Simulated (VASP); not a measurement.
**TiN: single point with PBEsol**

TiN:

```xyz
2
Lattice="0.0000 2.1022 2.1022 2.1022 0.0000 2.1022 2.1022 2.1022 0.0000" Properties=species:S:1:pos:R:3 pbc="T T T"
Ti    0.0000    0.0000    0.0000
N     2.1022    2.1022    2.1022
```

| Item | Value |
| --- | --- |
| Program | VASP 6.6.1 |
| Task | single point |
| Functional | PBEsol |
| Potentials or basis | VASP PAW PBE potentials, release 64 (Ti_sv, N) |
| Cutoff | 600 eV |
| k mesh | 12 × 12 × 12 |
| Occupations | fermi-dirac, width 0.1 eV |
| Spin | no spin polarisation |
| Dipole correction | no |
| Further INCAR settings | ALGO = Normal; EDIFF = 1e-06; NBANDS = 16 |

```json
{"Pressure": "0.3 GPa", "Band gap on the k mesh": "zero (an odd number of electrons rules out a gap without spin polarisation)"}
```

Levels at points of the mesh, in eV from the Fermi level:
```csv
k point,band 6,band 7,band 8,band 9,band 10,band 11,band 12,band 13
"(0.00, 0.00, 0.00)",-2.02,-2.02,-2.02,-0.62,-0.62,-0.62,0.63,0.63
"(0.50, 0.00, 0.00)",-8.25,-5.59,-5.59,1.81,1.81,2.52,6.02,6.02
"(0.50, 0.50, 0.00)",-5.87,-3.22,-3.22,-3.20,1.75,2.55,2.55,3.88
```

Run time: 25 s on 1 thread of Intel Xeon 8481C (shared host), peak memory 0.15 GiB.

Caveat: the PAW data sets were made with another functional, which shifts forces and pressure a little; an odd number of electrons without spin polarisation forces a metal; a magnetic or distorted state may lie lower.
